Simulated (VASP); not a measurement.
A run of VASP 6.6.1 is set up as follows.

File INCAR:

```
SYSTEM = LaAgS2
PREC = Accurate
ENCUT = 520
EDIFF = 1E-6
ISMEAR = -1
SIGMA = 0.02
LREAL = Auto
LASPH = .True.
NELM = 100
ALGO = Normal
ISIF = 2
LWAVE = .False.
LCHARG = .True.
GGA = PS
LELF = .True.
LVHAR = .True.
NBANDS = 82
```

The input KPOINTS:

```
Automatic mesh
0
Gamma
  2 2 2
  0 0 0
```

POSCAR

```
LaAgS2
1.0
    8.0617610000      0.0000000000      0.0000000000
    0.0000000000      8.0617610000      0.0000000000
    0.0000000000      0.0000000000      5.4703530000
Ag S La
4 8 4
Direct
    0.0054259857      0.0028698444      0.0015233021
   -0.0002456039      0.5020229451      0.0020830466
    0.5036712202      0.0020654296      0.0013132608
    0.5004901535      0.4930314853      0.0014264162
    0.0005222184     -0.0038783090      0.4987594036
    0.2463879790      0.2533692080     -0.0071452427
   -0.0023931496      0.5056298494      0.4947532636
    0.2453141441      0.7525916484     -0.0006016065
    0.4950143027     -0.0027846273      0.5073670748
    0.7560834413      0.2395892163      0.0015768635
    0.5003945168      0.5040852737      0.4886805294
    0.7480246562      0.7504633293     -0.0078640263
    0.2527646255      0.2498437996      0.5011976375
    0.2492328909      0.7512567043      0.5008802905
    0.7540399672      0.2499768971      0.4983400523
    0.7440151103      0.7456977452      0.4974847144
```

Potentials or basis: VASP PAW PBE potentials, release 64 (Ag, S, La).

Launch:

```sh
$ cat potpaw_PBE.64/Ag/POTCAR potpaw_PBE.64/S/POTCAR potpaw_PBE.64/La/POTCAR > POTCAR
$ mpirun -np 1 vasp_std > vasp.out
```

Question: Predict the band gap on the k mesh.

Answer: Zero (bands 68 and 69 overlap by 0.08 eV).

Question: Estimate the pressure.

Answer: 2.2 GPa.

Question: Predict the largest force.

Answer: 0.536 eV/Å.

Stress tensor (GPa, compression positive):
```
2.07 0.05 0.00
0.05 2.06 0.03
0.00 0.03 2.49
```

Caveat: the k points lie up to 0.57 Å⁻¹ apart; the atoms stand as in a frame of molecular dynamics; semilocal functionals underestimate gaps, and a narrow one can read as zero; the PAW data sets were made with another functional, which shifts forces and pressure a little; spin-orbit coupling is left out, which moves the levels of the heavy elements.

The PBEsol single point behind this (16 atoms in its input) took 4.7 min (wall time) on one MPI rank of Intel Xeon 6975P-C (Granite Rapids). The host was shared, so the time is rough.
